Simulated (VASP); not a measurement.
A run of VASP 6.6.1 is set up as follows.

File POSCAR:

```
GaP
1.0
    0.0000000000      5.1170706928      5.1170706928
    5.1170706928      0.0000000000      5.1170706928
    5.1170706928      5.1170706928      0.0000000000
Ga P
8 8
Direct
    0.0232352663     -0.0105160752     -0.0091832814
   -0.0264992431     -0.0109891974      0.5001944772
   -0.0013583944      0.4976196642     -0.0287478929
    0.0057087349      0.4996813907      0.4821383460
    0.4892064523     -0.0051494305      0.0359940308
    0.4605945748      0.0179540220      0.4998947940
    0.5303380905      0.4906356880      0.0070785616
    0.5057560576      0.4961452855      0.5246375634
    0.2254071849      0.2264077574      0.2794595943
    0.2252400972      0.2475487591      0.7460441196
    0.2497872468      0.7617092344      0.2322397073
    0.2386150345      0.7274265343      0.7853684737
    0.8004478042      0.2613620331      0.2169792185
    0.7455823320      0.2927816694      0.7584199502
    0.8024501217      0.7295263685      0.2103347920
    0.7417751733      0.8086550389      0.7441267140
```

INCAR.step1

```
ALGO = Normal
EDIFF = 1E-4
ENCUT = 520
GGA = PE
ISMEAR = -1
LASPH = T
LCHARG = F
LREAL = Auto
LWAVE = T
NBANDS = 86
NELM = 60
PREC = Accurate
SIGMA = 0.146
```

File INCAR.step2:

```
ALGO = Normal
EDIFF = 1E-7
ENCUT = 520
ISIF = 2
ISMEAR = -1
ISTART = 1
LASPH = T
LCHARG = F
LMIXTAU = T
LREAL = Auto
LWAVE = F
METAGGA = R2SCAN
NBANDS = 86
NELM = 60
PREC = Accurate
SIGMA = 0.146
```

Contents of KPOINTS:

```
k-points
0
Gamma
  2 2 2
```

Potentials or basis: VASP PAW PBE potentials, release 64 (Ga_d, P).

Launch:

```console
$ cat potpaw_PBE.64/Ga_d/POTCAR potpaw_PBE.64/P/POTCAR > POTCAR
$ cp INCAR.step1 INCAR
$ mpirun -np 1 vasp_std > vasp.out
$ cp INCAR.step2 INCAR
$ mpirun -np 1 vasp_std > vasp.out
```

Task: Predict the pressure.

Result: 6.5 GPa.

Task: What does it give for the largest force?

Result: 2.795 eV/Å.

Stress tensor (GPa, compression positive):
```
 6.17  0.13  0.17
 0.13  5.83 -0.61
 0.17 -0.61  7.44
```

Caveat: the k points lie up to 0.53 Å⁻¹ apart; the PAW data sets were made with another functional, which shifts forces and pressure a little.

The r2SCAN single point behind this (16 atoms in its input) needed 11 min of wall time on one MPI rank of Intel Xeon 6975P-C (Granite Rapids). The host was shared with other jobs.
